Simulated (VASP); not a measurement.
# Sb in VASP: notebook

Runs on Sb. Level: PBEsol. Tasks: single point.

All numbers are computed with VASP 6.6.1; they aren't measurements. Logs are shortened: lines on timing, memory, paths and dates and some standing lists are left out, and cuts for length are marked.

### Step 1. The cell of the first run

Symmetry: I4/mmm, No. 139, tetragonal system. The conventional cell has a = 3.687 Å, b = 3.687 Å, c = 3.630 Å, α = 90.00°, β = 90.00°, γ = 90.00°. Within 4.2 Å of Sb (site symmetry 4/mmm) lie 14 Sb at 3.18 to 3.69 Å.

### Step 2. Single point, PBEsol (strain -0.015 along x and y, -0.030 along z)

INCAR

```
ALGO = Normal ; EDIFF = 1E-6
ENCUT = 500 ; GGA = PS
GGA_COMPAT = F ; ISIF = 2
ISMEAR = 0 ; LASPH = T
LCHARG = F ; LREAL = F
LWAVE = F ; NBANDS = 8
NELM = 120 ; PREC = Accurate
SIGMA = 0.15
```

KPOINTS

```
k-points
0
Gamma
  18 18 18
```

POSCAR

```
Sb
1.0
   -1.8432707730      1.8432707730      1.8152006597
    1.8432707730     -1.8432707730      1.8152006597
    1.8432707730      1.8432707730     -1.8152006597
Sb
1
Direct
    0.0000000000      0.0000000000      0.0000000000
```

Potentials or basis: VASP PAW PBE potentials, release 64 (Sb).

Run with:

```
> cat potpaw_PBE.64/Sb/POTCAR > POTCAR
> mpirun -np 1 vasp_std > vasp.out
```

OUTCAR:

```text
EDIFF = 1E-6
   ENCUT = 500
   GGA = PS
   ISIF = 2
   ISMEAR = 0
   LASPH = T
   LREAL = F
   NELM = 120
   PREC = Accurate

 ion  position               nearest neighbor table
   1  0.000  0.000  0.000-

  LATTYP: Found a body centered tetragonal cell.
 ALAT       =     3.6865415460
 C/A-ratio  =     0.9847715736

  Lattice vectors:

 A1 = (  -1.8432707730,   1.8432707730,   1.8152006597)
 A2 = (   1.8432707730,  -1.8432707730,   1.8152006597)
 A3 = (   1.8432707730,   1.8432707730,  -1.8152006597)

Analysis of symmetry for initial positions (statically):
=====================================================================
 Subroutine PRICEL returns:
 Original cell was already a primitive cell.

 Routine SETGRP: Setting up the symmetry group for a
 body centered tetragonal supercell.

 Subroutine GETGRP returns: Found 16 space group operations
 (whereof 16 operations were pure point group operations)
 out of a pool of 16 trial point group operations.

The static configuration has the point symmetry D_4h.

Analysis of symmetry for dynamics (positions and initial velocities):
=====================================================================
 Subroutine PRICEL returns:
 Original cell was already a primitive cell.

 Routine SETGRP: Setting up the symmetry group for a
 body centered tetragonal supercell.

 Subroutine GETGRP returns: Found 16 space group operations
 (whereof 16 operations were pure point group operations)
 out of a pool of 16 trial point group operations.

The dynamic configuration has the point symmetry D_4h.

 Subroutine INISYM returns: Found 16 space group operations
 (whereof 16 operations are pure point group operations),
 and found     1 'primitive' translations

----------------------------------------------------------------------------------------

                                     Primitive cell

  volume of cell :      24.6696

  direct lattice vectors                    reciprocal lattice vectors
    -1.843270773  1.843270773  1.815200660     0.000000000  0.271256946  0.275451641
     1.843270773 -1.843270773  1.815200660     0.271256946  0.000000000  0.275451641
     1.843270773  1.843270773 -1.815200660     0.271256946  0.271256946  0.000000000

  length of vectors
     3.176515028  3.176515028  3.176515028     0.386592728  0.386592728  0.383615252

  position of ions in fractional coordinates (direct lattice)
     0.000000000  0.000000000  0.000000000

  ion indices of the primitive-cell ions
   primitive index   ion index
                 1           1

----------------------------------------------------------------------------------------

 KPOINTS: k-points

Automatic generation of k-mesh.
 Grid dimensions read from file:
 generate k-points for:   18   18   18

 Generating k-lattice:

  Cartesian coordinates                     Fractional coordinates (reciprocal lattice)
     0.000000000  0.015069830  0.015302869     0.055555556  0.000000000  0.000000000
     0.015069830  0.000000000  0.015302869     0.000000000  0.055555556  0.000000000
     0.015069830  0.015069830  0.000000000     0.000000000  0.000000000  0.055555556

  Length of vectors
     0.021477374  0.021477374  0.021311958

  Shift w.r.t. Gamma in fractional coordinates (k-lattice)
     0.000000000  0.000000000  0.000000000

 Subroutine IBZKPT returns following result:
 ===========================================

 Found    480 irreducible k-points:

 Following reciprocal coordinates:
            Coordinates               Weight
  0.000000  0.000000  0.000000      1.000000
  0.055556 -0.000000  0.000000      8.000000
  0.111111 -0.000000  0.000000      8.000000
  0.166667 -0.000000  0.000000      8.000000
  0.222222 -0.000000  0.000000      8.000000
  0.277778  0.000000  0.000000      8.000000
[... 16 lines left out ...]
 -0.277778  0.055556  0.000000     16.000000
 -0.222222  0.055556 -0.000000     16.000000
 [... further k-points ...]
   k-points           NKPTS =    480   k-points in BZ     NKDIM =    480   number of bands    NBANDS=      8
   number of dos      NEDOS =    301   number of ions     NIONS =      1
   total plane-waves  NPLWV =  13824
   dimension x,y,z NGX =    24 NGY =   24 NGZ =   24
   dimension x,y,z NGXF=    48 NGYF=   48 NGZF=   48
   ions per type =               1
   NGX,Y,Z   is equivalent  to a cutoff of  12.56, 12.56, 12.56 a.u.
   NGXF,Y,Z  is equivalent  to a cutoff of  25.12, 25.12, 25.12 a.u.
 SYSTEM =  unknown system
   PREC   = accura    normal or accurate (medium, high low for compatibility)
   ISTART =      0    job   : 0-new  1-cont  2-samecut
   ICHARG =      2    charge: 1-file 2-atom 10-const
   ISPIN  =      1    spin polarized calculation?
   LNONCOLLINEAR =      F non collinear calculations
   LSORBIT =      F    spin-orbit coupling
   LASPH  =      T    aspherical Exc in radial PAW
   ENCUT  =  500.0 eV  36.75 Ry    6.06 a.u.   5.79  5.79  5.79*2*pi/ulx,y,z
   NELM   =    120;   NELMIN=  2; NELMDL= -5     # of ELM steps
   EDIFF  = 0.1E-05   stopping-criterion for ELM
   LREAL  =      F    real-space projection
   EDIFFG = 0.1E-04   stopping-criterion for IOM
   NSW    =      0    number of steps for IOM
   IBRION =     -1    ionic relax: 0-MD 1-quasi-New 2-CG
   NFREE  =      0    steps in history (QN), initial steepest desc. (CG)
   ISIF   =      2    stress and relaxation
   ISYM   =      2    0-nonsym 1-usesym 2-fastsym
   POTIM  = 0.5000    time-step for ionic-motion
   TEBEG  =    0.0;   TEEND  =   0.0 temperature during run
   PSTRESS=    0.0 pullay stress
   NELECT =       5.0000    total number of electrons
   NUPDOWN=      -1.0000    fix difference up-down
   EMIN   =  10.00;   EMAX   =-10.00  energy-range for DOS
   EFERMI =   0.00;   METHOD = LEGACY
   ISMEAR =     0;   SIGMA  =   0.15  broadening in eV -4-tet -1-fermi 0-gaus
   EFERMI_NEDOS =   21; number of points for ismear=-14 and -15
   IALGO  =     38    algorithm
   IMIX   =      4    mixing-type and parameters
     AMIX     =   0.40;   BMIX     =  1.00
     AMIX_MAG =   1.60;   BMIX_MAG =  1.00
  volume/ion in A,a.u.               =      24.67       166.48
  Fermi-wavevector in a.u.,A,eV,Ry     =   0.961636  1.817228 12.581893  0.924743
  Thomas-Fermi vector in A             =   2.091025
   LORBIT       =      0    0 simple, 1 ext, 2 COOP (PROOUT), +10 PAW based schemes
   GGA     = PS    functional components
   LHFCALC =     F    Hartree Fock is set to
   AEXX    =    0.0000 exact exchange contribution
   IVDW    =     0    specifies the selected vdW correction
   LEPSILON=     F    determine dielectric tensor
   LRPA    =     F    only Hartree local field effects (RPA)
 non-spin polarized calculation
 Gauss-broadening in eV      SIGMA  =   0.15
  energy-cutoff  :      500.00
  volume of cell :       24.67
 maximum number of plane-waves:       650
   NGX = 11   NGY = 11   NGZ = 11

 number of electron       5.0000001 magnetization

 Free energy of the ion-electron system (eV)
  ---------------------------------------------------
  ext. energy  EPLUGINS =         0.00000000
  ---------------------------------------------------
  free energy    TOTEN  =        -4.37536174 eV

  energy without entropy =       -4.36948356  energy(sigma->0) =       -4.37242265

 E-fermi :   9.4776     XC(G=0): -10.7134

 val. band max:        9.4713942255   @ k =   0.4444   0.1111   0.0556
 cond. band min:       9.4812215868   @ k =   0.3889   0.1111   0.0556
 fundamental gap:      0.0098273614
 Fermi energy:         9.4775925760

 k-point     1 :       0.0000    0.0000    0.0000
  band No.  band energies     occupation
      1      -4.0865      2.00000
      2      15.6597      0.00000
      3      15.6597      0.00000
      4      15.7505      0.00000
      5      20.2658      0.00000
      6      20.5274      0.00000
      7      20.5274      0.00000
      8      21.3000      0.00000

 k-point     2 :       0.0556   -0.0000    0.0000
  band No.  band energies     occupation
      1      -4.0158      2.00000
      2      15.1197      0.00000
      3      15.3890      0.00000
      4      15.6280      0.00000
      5      19.8144      0.00000
      6      19.9017      0.00000
      7      20.7309      0.00000
      8      21.0694      0.00000

 k-point     3 :       0.1111   -0.0000    0.0000
  band No.  band energies     occupation
      1      -3.8040      2.00000
      2      13.7161      0.00000
      3      14.7496      0.00000
      4      15.3958      0.00000
      5      18.9787      0.00000
      6      19.0531      0.00000
      7      20.7741      0.00000
      8      21.5434      0.00000

 k-point     4 :       0.1667   -0.0000    0.0000
  band No.  band energies     occupation
      1      -3.4519      2.00000
      2      11.9747      0.00000
      3      13.9894      0.00000
      4      15.0505      0.00000
      5      18.1935      0.00000
      6      18.3680      0.00000
      7      20.7396      0.00000
      8      21.8410      0.00000

 k-point     5 :       0.2222   -0.0000    0.0000
  band No.  band energies     occupation
      1      -2.9614      2.00000
      2      10.1556      0.00000
      3      13.2456      0.00000
      4      14.6481      0.00000
      5      17.5505      0.00000
      6      17.7855      0.00000
      7      20.9626      0.00000
      8      22.2068      0.00000
[... 177 lines left out ...]
 k-point    22 :      -0.3333    0.0556    0.0000
  band No.  band energies     occupation
      1      -1.9326      2.00000
      2       7.5584      2.00000
      3      11.9238      0.00000
      4      13.7153      0.00000
      5      17.0391      0.00000
      6      17.7531      0.00000
      7      21.3578      0.00000
      8      23.3378      0.00000

 k-point    23 :      -0.2778    0.0556    0.0000
  band No.  band energies     occupation
      1      -2.6190      2.00000
      2       9.2719      1.94757
      3      12.5379      0.00000
      4      14.1180      0.00000
      5      17.4720      0.00000
      6      18.1218      0.00000
      7      20.8639      0.00000
      8      22.8547      0.00000

 k-point    24 :      -0.2222    0.0556   -0.0000
  band No.  band energies     occupation
      1      -3.1757      2.00000
      2      11.0345      0.00000
      3      13.2818      0.00000
      4      14.5613      0.00000
      5      18.0165      0.00000
      6      18.5293      0.00000
      7      20.5917      0.00000
      8      22.4547      0.00000

 [... further k-points ...]

------------------------ aborting loop because EDIFF is reached ----------------------------------------

  FORCE on cell =-STRESS in cart. coord.  units (eV):
  Direction    XX          YY          ZZ          XY          YZ          ZX
  --------------------------------------------------------------------------------------
  -------------------------------------------------------------------------------------
  Total        0.5655760      0.5655760      0.7198845      0.0000000      0.0000000      0.0000000
  in kB       36.7315002     36.7315002     46.7531117      0.0000000      0.0000000      0.0000000
  external PRESSURE =      40.0720374 kB  Pullay stress =       0.0000000 kB

 VOLUME and BASIS-vectors are now :
 -----------------------------------------------------------------------------
  energy-cutoff  :      500.00
  volume of cell :       24.67
      direct lattice vectors                 reciprocal lattice vectors
    -1.843270773  1.843270773  1.815200660     0.000000000  0.271256946  0.275451641
     1.843270773 -1.843270773  1.815200660     0.271256946  0.000000000  0.275451641
     1.843270773  1.843270773 -1.815200660     0.271256946  0.271256946  0.000000000

 POSITION                                       TOTAL-FORCE (eV/Angst)
 -----------------------------------------------------------------------------------
      0.00000      0.00000      0.00000         0.000000      0.000000      0.000000
 -----------------------------------------------------------------------------------
    total drift:                                0.000000      0.000000      0.000000

  FREE ENERGIE OF THE ION-ELECTRON SYSTEM (eV)
  ---------------------------------------------------
  free  energy   TOTEN  =        -4.3753617421 eV

  energy  without entropy=       -4.3694835580  energy(sigma->0) =       -4.37242265
```

Run time: 33 s. Hardware: 1 thread of Intel Xeon 8481C, shared host; peak memory 0.21 GiB.

Results:

| Property | Result |
| --- | --- |
| Free energy | -4.3754 eV |
| Pressure | 4.0 GPa |
| Band gap on the k mesh | zero (an odd number of electrons rules out a gap without spin polarisation) |

Caveat: the cell differs from its parent crystal (strain -0.015 along x and y, -0.030 along z); the cell stands under pressure; the PAW data sets were made with another functional, which shifts forces and pressure a little; spin-orbit coupling is left out, which moves the levels of the heavy elements; an odd number of electrons without spin polarisation forces a metal; a magnetic or distorted state may lie lower.

### Step 3. Single point, PBEsol (strain -0.030 along x and y, +0.015 along z)

INCAR

```
ALGO     = Normal         # electronic algorithm
EDIFF    = 1E-6           # SCF threshold, eV
ENCUT    = 500            # plane-wave cutoff, eV
GGA      = PS             # functional
GGA_COMPAT= F            
ISIF     = 2              # what is computed and relaxed
ISMEAR   = 0              # smearing method
LASPH    = T              # aspherical terms in the spheres
LCHARG   = F              # write CHGCAR
LREAL    = F              # projectors in reciprocal space
LWAVE    = F              # write WAVECAR
NBANDS   = 8              # bands
NELM     = 120            # most SCF steps
PREC     = Accurate       # precision mode
SIGMA    = 0.15           # smearing width, eV
```

KPOINTS is that of step 2.

POSCAR

```
Sb
1.0
   -1.8152006597      1.8152006597      1.8994109996
    1.8152006597     -1.8152006597      1.8994109996
    1.8152006597      1.8152006597     -1.8994109996
Sb
1
Direct
    0.0000000000      0.0000000000      0.0000000000
```

Potentials or basis: VASP PAW PBE potentials, release 64 (Sb).

Run with:

```
> cat potpaw_PBE.64/Sb/POTCAR > POTCAR
> mpirun -np 1 vasp_std > vasp.out
```

OUTCAR:

```text
EDIFF = 1E-6
   ENCUT = 500
   GGA = PS
   ISIF = 2
   ISMEAR = 0
   LASPH = T
   LREAL = F
   NELM = 120
   PREC = Accurate

 ion  position               nearest neighbor table
   1  0.000  0.000  0.000-

  LATTYP: Found a body centered tetragonal cell.
 ALAT       =     3.6304013194
 C/A-ratio  =     1.0463917526

  Lattice vectors:

 A1 = (  -1.8152006597,   1.8152006597,   1.8994109996)
 A2 = (   1.8152006597,  -1.8152006597,   1.8994109996)
 A3 = (   1.8152006597,   1.8152006597,  -1.8994109996)

Analysis of symmetry for initial positions (statically):
=====================================================================
 Subroutine PRICEL returns:
 Original cell was already a primitive cell.

 Routine SETGRP: Setting up the symmetry group for a
 body centered tetragonal supercell.

 Subroutine GETGRP returns: Found 16 space group operations
 (whereof 16 operations were pure point group operations)
 out of a pool of 16 trial point group operations.

The static configuration has the point symmetry D_4h.

Analysis of symmetry for dynamics (positions and initial velocities):
[... 162 lines left out ...]
 Fermi energy:         9.2852459982

 k-point     1 :       0.0000    0.0000    0.0000
  band No.  band energies     occupation
      1      -4.1670      2.00000
      2      15.2274      0.00000
      3      15.4121      0.00000
      4      15.4121      0.00000
      5      19.9429      0.00000
      6      19.9429      0.00000
      7      20.6848      0.00000
      8      20.7600      0.00000
[... 243 lines left out ...]
 k-point    24 :      -0.2222    0.0556    0.0000
  band No.  band energies     occupation
      1      -3.2698      2.00000
      2      10.5881      0.00000
      3      13.2647      0.00000
      4      14.3436      0.00000
      5      18.0193      0.00000
      6      18.2817      0.00000
      7      19.9587      0.00000
      8      22.0118      0.00000

 [... further k-points ...]

------------------------ aborting loop because EDIFF is reached ----------------------------------------

  FORCE on cell =-STRESS in cart. coord.  units (eV):
  Direction    XX          YY          ZZ          XY          YZ          ZX
  --------------------------------------------------------------------------------------
  -------------------------------------------------------------------------------------
  Total        0.5412555      0.5412555      0.2244811      0.0000000     -0.0000000      0.0000000
  in kB       34.6405452     34.6405452     14.3668716      0.0000000     -0.0000000      0.0000000
  external PRESSURE =      27.8826540 kB  Pullay stress =       0.0000000 kB

 VOLUME and BASIS-vectors are now :
 -----------------------------------------------------------------------------
  energy-cutoff  :      500.00
  volume of cell :       25.03
      direct lattice vectors                 reciprocal lattice vectors
    -1.815200660  1.815200660  1.899411000     0.000000000  0.275451641  0.263239499
     1.815200660 -1.815200660  1.899411000     0.275451641  0.000000000  0.263239499
     1.815200660  1.815200660 -1.899411000     0.275451641  0.275451641  0.000000000

 POSITION                                       TOTAL-FORCE (eV/Angst)
 -----------------------------------------------------------------------------------
      0.00000      0.00000      0.00000         0.000000      0.000000      0.000000
 -----------------------------------------------------------------------------------
    total drift:                                0.000000      0.000000      0.000000

  FREE ENERGIE OF THE ION-ELECTRON SYSTEM (eV)
  ---------------------------------------------------
  free  energy   TOTEN  =        -4.3779832587 eV

  energy  without entropy=       -4.3708704457  energy(sigma->0) =       -4.37442685
```

stdout:

```text
POSCAR found type information on POSCAR Sb
 POSCAR found :  1 types and       1 ions
 scaLAPACK will be used
 -----------------------------------------------------------------------------
|                                                                             |
|                                                                             |
|     You enforced a specific xc type in the INCAR file but a different       |
|     I HOPE YOU KNOW WHAT YOU ARE DOING!                                     |
|                                                                             |
 -----------------------------------------------------------------------------

 LDA part: xc-table for (Slater+PW92), standard interpolation
 POSCAR, INCAR and KPOINTS ok, starting setup
 FFT: planning ... GRIDC
 FFT: planning ... GRID_SOFT
 FFT: planning ... GRID
 WAVECAR not read
 entering main loop
```

It took 30 s on 1 thread of Intel Xeon (Emerald Rapids), shared host; peak memory 0.21 GiB.

Results:

| Item | Value |
| --- | --- |
| Free energy | -4.3780 eV |
| Pressure | 2.8 GPa |
| Band gap on the k mesh | zero (an odd number of electrons rules out a gap without spin polarisation) |

Levels at points of the mesh, in eV from the Fermi level:
```tsv
k point	band 1	band 2	band 3	band 4	band 5	band 6
(0.00, 0.00, 0.00)	-13.45	5.94	6.13	6.13	10.66	10.66
(0.50, 0.00, 0.00)	-9.04	-6.11	2.05	4.22	6.90	7.29
(0.50, 0.50, 0.00)	-8.76	-5.99	1.52	3.44	6.27	6.58
(0.50, 0.50, 0.50)	-5.30	-2.71	-1.88	-1.88	2.67	3.00
```

Caveat: the cell differs from its parent crystal (strain -0.030 along x and y, +0.015 along z); the PAW data sets were made with another functional, which shifts forces and pressure a little; spin-orbit coupling is left out, which moves the levels of the heavy elements; an odd number of electrons without spin polarisation forces a metal; a magnetic or distorted state may lie lower.

[end of part 1 of 2]

The gap in the log of VASP goes by the Fermi energy; the results here count the filled bands.